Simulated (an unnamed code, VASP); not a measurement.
# BAs in VASP and in the unnamed code

```xyz
2
Lattice="0.0000 2.4636 2.4636 2.4636 0.0000 2.4636 2.4636 2.4636 0.0000" Properties=species:S:1:pos:R:3 pbc="T T T"
B     0.0000    0.0000    0.0000
As    1.2318    1.2318    1.2318
```

Change from the starting cell: hydrostatic strain +3.0%.

Alike in both runs: task single point; functional r2SCAN; k mesh 10 × 10 × 10; no spin polarisation.

|  | VASP | unnamed code |
| --- | --- | --- |
| version | VASP 6.6.1 | unnamed code |
| potentials or method | VASP PAW PBE potentials, release 64 (B, As_d) | plane waves, PAW |
| plane-wave cutoff (eV) | 620 | 500 |
| occupations | gaussian, width 0.01 eV | fixed |
| valence electrons in the cell | 18 | 18 |

```tsv
	VASP	unnamed code	unnamed code less VASP
gap on the k mesh at the Fermi level (eV)	1.46	1.46	+0.005
pressure (GPa)	-10.3	-10.4	-0.12
```

VASP's potentials were made for PBE, not for r2SCAN.

Cost of the runs:

- unnamed code: 1.9 s of wall time on 2 threads of an AMD EPYC 7R13 (Zen 3), started by `dft run input.yaml --threads 2 --pin off --max-ram 18432MiB --backend cpu --events-out ev --progress --plain --runs-dir out`.

Each run was timed once on a shared host, so it is rough. A time includes anything else that the run computed. The unnamed code was a development build. These times show the scale of the cost.
